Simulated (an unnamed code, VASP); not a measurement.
HfS2 in VASP and in the unnamed code

File INCAR:

```
ALGO = Normal ; DIPOL = 0.5 0.5 0.636
EDIFF = 1E-6 ; ENCUT = 400
GGA = PE ; GGA_COMPAT = False
IDIPOL = 3 ; ISIF = 2
ISMEAR = 0 ; IVDW = 13
LASPH = True ; LCHARG = False
LDIPOL = True ; LREAL = False
LWAVE = False ; NBANDS = 18
NELM = 120 ; NELMDL = -8
PREC = Accurate ; SIGMA = 0.04
```

KPOINTS

```
k-points
0
Gamma
  12 12 1
```

The input POSCAR:

```
HfS2
1.0
    3.6429136821      0.0000000000      0.0000000000
   -1.8214568411      3.1548557925      0.0000000000
    0.0000000000      0.0000000000     24.0400000000
S Hf
2 1
Direct
    0.6666666667      0.3333333333      0.5757558558
    0.3333333333      0.6666666667      0.6957491284
    0.0000000000      0.0000000000      0.6357384331
```

Input for the unnamed code:

```yaml
crystal:
  lattice:
    - [3.6429136821, 0.0, 0.0]
    - [-1.8214568411, 3.1548557925, 0.0]
    - [0.0, 0.0, 24.04]
  atoms:
    - { symbol: S, position: [0.6666666667, 0.3333333333, 0.5757558558] }
    - { symbol: Hf, position: [0.0, 0.0, 0.6357384331] }
    - { symbol: S, position: [0.3333333333, 0.6666666667, 0.6957491284] }
basis:
  ecutwfc: 420
kpoints:
  mp_grid: { grid: [12, 12, 1] }
hamiltonian:
  xc: pbe
  dispersion: d4
  pseudopotentials: { kind: paw, paw: { folder: soft_1 } }
scf:
  occupations: { method: gaussian, width: 0.04 }
  n_extra_bands: 7
  max_iter: 160
output:
  forces: true
  eigenvalues: true
efield:
  axis: 3
  dipole_correction: true
```

Alike in both runs: task single point; functional PBE; dispersion D4; k mesh 12 × 12 × 1; occupations gaussian, width 0.04 eV; no spin polarisation.

|  | VASP | unnamed code |
| --- | --- | --- |
| version | VASP 6.6.1 | unnamed code |
| potentials or method | VASP PAW PBE potentials, release 64 (S, Hf_pv), cutoff 400 eV | scalar-relativistic, plane waves, PAW |
| valence electrons in the cell | 22 | 38 |

```tsv
	VASP	unnamed code	unnamed code less VASP
gap on the k mesh at the Fermi level (eV)	1.32	1.30	-0.015
least direct gap on the mesh (eV)	2.09	2.07	-0.019
rms of the force components (eV/Å)	0.028	0.004	-0.0237
```

VASP's potentials hold 22 valence electrons a cell and the unnamed code's 38, so a difference there can come from the potentials and not from the codes.

Neither program's run includes spin-orbit coupling.

How long it took:

- unnamed code: 8.9 s of wall time on 2 threads of an Arm Neoverse V1, started by `dft run input.yaml --threads 2 --pin off --max-ram 5120MiB --backend cpu --events-out ev --progress --plain --runs-dir out`.

Each time is that of a single run on a shared host, so it is rough. A run may also have computed things that aren't shown. The unnamed code was a development build.
